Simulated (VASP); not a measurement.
# GaBiSe3 (P4mm) in VASP: relaxation of cell and atoms with PBE

Aim: the relaxation of cell and atoms of GaBiSe3 with PBE.

Program: VASP 6.6.1. These are calculated values, not measurements. Logs are shortened: lines on timing, memory, paths and dates and some standing lists are left out, and cuts for length are marked.

**1. The cell of the first run**

The structure is tetragonal, space group P4mm (No. 99). The conventional cell has a = 4.678 Å, b = 4.678 Å, c = 5.749 Å, α = 90.00°, β = 90.00°, γ = 90.00°. Within 2.7 Å of Ga (site symmetry 4mm) lie 5 Se at 2.06 to 2.44 Å. Bi (site symmetry 4mm) has 8 Se at 2.94 to 3.53 Å within 3.9 Å. Within 3.4 Å of Se (site symmetry 2mm) lie 2 Ga at 2.44 Å and 2 Bi at 2.94 Å and 4 Se at 3.31 Å. Within 2.7 Å of Se (site symmetry 4mm) lie 1 Ga at 2.06 Å.

The cell was generated, and may not be a known phase.

**2. Relaxation of cell and atoms, PBE**

INCAR reads:

```
ALGO = Normal
EDIFF = 1E-7
EDIFFG = -0.08
ENCUT = 500
GGA = PE
GGA_COMPAT = False
IBRION = 2
ISIF = 3
ISMEAR = 0
LASPH = True
LCHARG = False
LREAL = False
LWAVE = False
NELM = 120
NELMIN = 4
NSW = 36
PREC = Accurate
SIGMA = 0.15
```

KPOINTS reads:

```
k-points
0
Gamma
  3 3 2
```

POSCAR reads:

```
GaBiSe3
1.0
    4.6775714600      0.0000000000      0.0000000000
    0.0000000000      4.6775714600      0.0000000000
    0.0000000000      0.0000000000      5.7487827600
Ga Bi Se
1 1 3
Direct
    0.0000000000      0.0000000000      0.0000000000
    0.5000000000      0.5000000000      0.5708000100
    0.5000000000      0.0000000000      0.8805999800
    0.0000000000      0.5000000000      0.8805999800
    0.0000000000      0.0000000000      0.3580000100
```

Potentials or basis: VASP PAW PBE potentials, release 64 (Ga_d, Bi_d, Se).

Launch:

```
cat potpaw_PBE.64/Ga_d/POTCAR potpaw_PBE.64/Bi_d/POTCAR potpaw_PBE.64/Se/POTCAR > POTCAR
mpirun -np 1 vasp_std > vasp.out
```

OUTCAR:

```text
EDIFF = 1E-7
   EDIFFG = -0.08
   ENCUT = 500
   GGA = PE
   IBRION = 2
   ISIF = 3
   ISMEAR = 0
   LASPH = True
   LREAL = False
   NELM = 120
   NELMIN = 4
   NSW = 36
   PREC = Accurate

 ion  position               nearest neighbor table
   1  0.000  0.000  0.000-   5 2.06   4 2.44   3 2.44   4 2.44   3 2.44
   2  0.500  0.500  0.571-   3 2.94   4 2.94   3 2.94   4 2.94
   3  0.500  0.000  0.881-   1 2.44   1 2.44   2 2.94   2 2.94
   4  0.000  0.500  0.881-   1 2.44   1 2.44   2 2.94   2 2.94
   5  0.000  0.000  0.358-   1 2.06

  LATTYP: Found a simple tetragonal cell.
 ALAT       =     4.6775714600
 C/A-ratio  =     1.2290101411

  Lattice vectors:

 A1 = (   4.6775714600,   0.0000000000,   0.0000000000)
 A2 = (   0.0000000000,   4.6775714600,   0.0000000000)
 A3 = (   0.0000000000,   0.0000000000,   5.7487827600)

Analysis of symmetry for initial positions (statically):
=====================================================================
 Subroutine PRICEL returns:
 Original cell was already a primitive cell.

 Routine SETGRP: Setting up the symmetry group for a
 simple tetragonal supercell.

 Subroutine GETGRP returns: Found  8 space group operations
 (whereof  8 operations were pure point group operations)
 out of a pool of 16 trial point group operations.

The static configuration has the point symmetry C_4v.

Analysis of symmetry for dynamics (positions and initial velocities):
=====================================================================
 Subroutine PRICEL returns:
 Original cell was already a primitive cell.

 Routine SETGRP: Setting up the symmetry group for a
 simple tetragonal supercell.

 Subroutine GETGRP returns: Found  8 space group operations
 (whereof  8 operations were pure point group operations)
 out of a pool of 16 trial point group operations.

The dynamic configuration has the point symmetry C_4v.

 Subroutine INISYM returns: Found  8 space group operations
 (whereof  8 operations are pure point group operations),
 and found     1 'primitive' translations

----------------------------------------------------------------------------------------

                                     Primitive cell

  volume of cell :     125.7815

  direct lattice vectors                    reciprocal lattice vectors
     4.677571460  0.000000000  0.000000000     0.213786151  0.000000000  0.000000000
     0.000000000  4.677571460  0.000000000     0.000000000  0.213786151  0.000000000
     0.000000000  0.000000000  5.748782760     0.000000000  0.000000000  0.173949868

  length of vectors
     4.677571460  4.677571460  5.748782760     0.213786151  0.213786151  0.173949868

  position of ions in fractional coordinates (direct lattice)
     0.000000000  0.000000000  0.000000000
     0.500000000  0.500000000  0.570800010
     0.500000000  0.000000000  0.880599980
     0.000000000  0.500000000  0.880599980
     0.000000000  0.000000000  0.358000010

  ion indices of the primitive-cell ions
   primitive index   ion index
                 1           1
                 2           2
                 3           3
                 4           4
                 5           5

----------------------------------------------------------------------------------------

 KPOINTS: k-points

Automatic generation of k-mesh.
 Grid dimensions read from file:
 generate k-points for:    3    3    2

 Generating k-lattice:

  Cartesian coordinates                     Fractional coordinates (reciprocal lattice)
     0.071262050  0.000000000  0.000000000     0.333333333  0.000000000  0.000000000
     0.000000000  0.071262050  0.000000000     0.000000000  0.333333333  0.000000000
     0.000000000  0.000000000  0.086974934     0.000000000  0.000000000  0.500000000

  Length of vectors
     0.071262050  0.071262050  0.086974934

  Shift w.r.t. Gamma in fractional coordinates (k-lattice)
     0.000000000  0.000000000  0.000000000

 Subroutine IBZKPT returns following result:
 ===========================================

 Found      6 irreducible k-points:

 Following reciprocal coordinates:
            Coordinates               Weight
  0.000000  0.000000  0.000000      1.000000
  0.333333  0.000000  0.000000      4.000000
  0.333333  0.333333  0.000000      4.000000
  0.000000  0.000000  0.500000      1.000000
  0.333333  0.000000  0.500000      4.000000
  0.333333  0.333333  0.500000      4.000000
   k-points           NKPTS =      6   k-points in BZ     NKDIM =      6   number of bands    NBANDS=     27
   number of dos      NEDOS =    301   number of ions     NIONS =      5
   total plane-waves  NPLWV =  54432
   dimension x,y,z NGX =    36 NGY =   36 NGZ =   42
   dimension x,y,z NGXF=    72 NGYF=   72 NGZF=   84
   ions per type =               1   1   3
   NGX,Y,Z   is equivalent  to a cutoff of  12.79, 12.79, 12.15 a.u.
   NGXF,Y,Z  is equivalent  to a cutoff of  25.59, 25.59, 24.29 a.u.
 SYSTEM =  unknown system
   PREC   = accura    normal or accurate (medium, high low for compatibility)
   ISTART =      0    job   : 0-new  1-cont  2-samecut
   ICHARG =      2    charge: 1-file 2-atom 10-const
   ISPIN  =      1    spin polarized calculation?
   LNONCOLLINEAR =      F non collinear calculations
   LSORBIT =      F    spin-orbit coupling
   LASPH  =      T    aspherical Exc in radial PAW
   ENCUT  =  500.0 eV  36.75 Ry    6.06 a.u.   8.53  8.53 10.48*2*pi/ulx,y,z
   NELM   =    120;   NELMIN=  4; NELMDL= -5     # of ELM steps
   EDIFF  = 0.1E-06   stopping-criterion for ELM
   LREAL  =      F    real-space projection
   EDIFFG = -.8E-01   stopping-criterion for IOM
   NSW    =     36    number of steps for IOM
   IBRION =      2    ionic relax: 0-MD 1-quasi-New 2-CG
   NFREE  =      1    steps in history (QN), initial steepest desc. (CG)
   ISIF   =      3    stress and relaxation
   ISYM   =      2    0-nonsym 1-usesym 2-fastsym
   POTIM  = 0.5000    time-step for ionic-motion
   TEBEG  =    0.0;   TEEND  =   0.0 temperature during run
   PSTRESS=    0.0 pullay stress
   NELECT =      46.0000    total number of electrons
   NUPDOWN=      -1.0000    fix difference up-down
   EMIN   =  10.00;   EMAX   =-10.00  energy-range for DOS
   EFERMI =   0.00;   METHOD = LEGACY
   ISMEAR =     0;   SIGMA  =   0.15  broadening in eV -4-tet -1-fermi 0-gaus
   EFERMI_NEDOS =   21; number of points for ismear=-14 and -15
   IALGO  =     38    algorithm
   IMIX   =      4    mixing-type and parameters
     AMIX     =   0.40;   BMIX     =  1.00
     AMIX_MAG =   1.60;   BMIX_MAG =  1.00
  volume/ion in A,a.u.               =      25.16       169.76
  Fermi-wavevector in a.u.,A,eV,Ry     =   1.170726  2.212351 18.648130  1.370599
  Thomas-Fermi vector in A             =   2.307180
   LORBIT       =      0    0 simple, 1 ext, 2 COOP (PROOUT), +10 PAW based schemes
   GGA     = PE    functional components
   LHFCALC =     F    Hartree Fock is set to
   AEXX    =    0.0000 exact exchange contribution
   IVDW    =     0    specifies the selected vdW correction
   LEPSILON=     F    determine dielectric tensor
   LRPA    =     F    only Hartree local field effects (RPA)
 conjugate gradient relaxation of ions
 non-spin polarized calculation
 Gauss-broadening in eV      SIGMA  =   0.15
  energy-cutoff  :      500.00
  volume of cell :      125.78
 maximum number of plane-waves:      3203
 NGX is ok and might be reduce to    36

--------------------------------------- Ionic step        1  -------------------------------------------

 number of electron      45.9999988 magnetization

 Free energy of the ion-electron system (eV)
  ---------------------------------------------------
  ext. energy  EPLUGINS =         0.00000000
  ---------------------------------------------------
  free energy    TOTEN  =       -17.26826928 eV

  energy without entropy =      -17.23809415  energy(sigma->0) =      -17.25318172

------------------------ aborting loop because EDIFF is reached ----------------------------------------

  FORCE on cell =-STRESS in cart. coord.  units (eV):
  Direction    XX          YY          ZZ          XY          YZ          ZX
  --------------------------------------------------------------------------------------
  -------------------------------------------------------------------------------------
  Total        5.0042588      5.0042588     14.2897453      0.0000000      0.0000000      0.0000000
  in kB       63.7431591     63.7431591    182.0196654      0.0000000      0.0000000      0.0000000
  external PRESSURE =     103.1686612 kB  Pullay stress =       0.0000000 kB
[... 98 lines left out ...]
  FREE ENERGIE OF THE ION-ELECTRON SYSTEM (eV)
  ---------------------------------------------------
  free  energy   TOTEN  =       -18.2346728341 eV

  energy  without entropy=      -18.2045933279  energy(sigma->0) =      -18.21963308

[... ionic steps 4 to 11 ...]

--------------------------------------- Ionic step       12  -------------------------------------------

 number of electron      46.0000000 magnetization

------------------------ aborting loop because EDIFF is reached ----------------------------------------

  FORCE on cell =-STRESS in cart. coord.  units (eV):
  Direction    XX          YY          ZZ          XY          YZ          ZX
  --------------------------------------------------------------------------------------
  -------------------------------------------------------------------------------------
  Total       -0.0706093     -0.0706093     -0.0370657      0.0000000     -0.0000000     -0.0000000
  in kB       -0.7936982     -0.7936982     -0.4166445      0.0000000     -0.0000000     -0.0000000
  external PRESSURE =      -0.6680136 kB  Pullay stress =       0.0000000 kB
[... 63 lines left out ...]
  energy  without entropy=      -18.5691351401  energy(sigma->0) =      -18.58420027

--------------------------------------- Ionic step       14  -------------------------------------------

 number of electron      46.0000006 magnetization

 Free energy of the ion-electron system (eV)
  ---------------------------------------------------
  ext. energy  EPLUGINS =         0.00000000
  ---------------------------------------------------
  free energy    TOTEN  =       -18.59954484 eV

  energy without entropy =      -18.56937969  energy(sigma->0) =      -18.58446227

 E-fermi :   3.3479     XC(G=0):  -9.0001

 val. band max:        3.2832808807   @ k =   0.3333   0.3333   0.5000
 cond. band min:       3.9866239380   @ k =   0.0000   0.0000   0.0000
 fundamental gap:      0.7033430573
 Fermi energy:         3.3479325938

 k-point     1 :       0.0000    0.0000    0.0000
  band No.  band energies     occupation
      1     -19.9423      2.00000
      2     -19.9280      2.00000
      3     -19.9280      2.00000
      4     -19.9259      2.00000
      5     -19.9236      2.00000
      6     -11.4580      2.00000
[... 201 lines left out ...]
  FREE ENERGIE OF THE ION-ELECTRON SYSTEM (eV)
  ---------------------------------------------------
  free  energy   TOTEN  =       -18.5995448408 eV

  energy  without entropy=      -18.5693796932  energy(sigma->0) =      -18.58446227

 reached required accuracy - stopping structural energy minimisation
```

Wall time 4.7 min (1 thread of Intel Xeon 8481C, shared host); peak memory 0.24 GiB.

What came out:

- Free energy: -18.5995 eV
- Relaxed volume: 28.41 Å³/atom
- Relaxed cell: a = 4.790 Å, b = 4.790 Å, c = 6.192 Å, α = 90.00°, β = 90.00°, γ = 90.00°
- Space group after relaxing (to 0.1 Å): P4mm (No. 99)
- Energy gained by relaxing: 266.3 meV/atom
- Ionic steps: 14
- Pressure after relaxing: 0.1 GPa
- Largest force after relaxing: 0.062 eV/Å
- Band gap on the k mesh: zero (bands 23 and 24 overlap by 0.62 eV)

Forces in eV/Å, atoms in the order of the input:
```
Ga   0.000  0.000 -0.062
Bi   0.000  0.000 -0.012
Se   0.000  0.000  0.011
Se   0.000  0.000  0.011
Se   0.000  0.000  0.052
```

Stress tensor (GPa, compression positive):
```
-0.02  0.00  0.00
 0.00 -0.02  0.00
 0.00  0.00  0.23
```

Step by step:
```
step  energy change (eV)  largest force (eV/Å)  pressure (GPa)  volume (Å³)
   1              0.0000                6.3236           10.32       125.78
   2             -0.3997                1.8200           -4.28       157.28
   3             -0.9664                1.5546            0.09       139.77
   4             -0.9691                1.4957            0.31       139.23
   5             -0.9701                1.4209            0.59       138.60
   6             -1.1459                0.9870           -0.47       141.75
   7             -1.2656                0.3963           -1.73       147.45
   8             -1.3076                0.3885            0.89       141.17
   9             -1.3144                0.1933            0.12       142.81
  10             -1.3221                0.2221           -0.07       142.86
  11             -1.3222                0.2453           -0.08       142.86
  12             -1.3283                0.1769           -0.07       142.53
  13             -1.3310                0.0997           -0.03       142.18
  14             -1.3313                0.0623            0.07       142.05
```

Final structure:
```
CELL_PARAMETERS angstrom
4.78976 0.00000 0.00000
0.00000 4.78976 0.00000
0.00000 0.00000 6.19162
ATOMIC_POSITIONS crystal
Ga 0.00000 0.00000 0.01768
Bi 0.50000 0.50000 0.58027
Se 0.50000 0.00000 0.84752
Se 0.00000 0.50000 0.84752
Se 0.00000 0.00000 0.39701
```

Caveat: the k points lie up to 0.51 Å⁻¹ apart in the final cell, too coarse for converged energies and pressures of a metal; spin-orbit coupling is left out, which moves the levels of the heavy elements; the relaxation stopped at a loose force limit of 0.08 eV/Å, so its end isn't a converged minimum.

The gap in the log of VASP goes by the Fermi energy; the results here count the filled bands.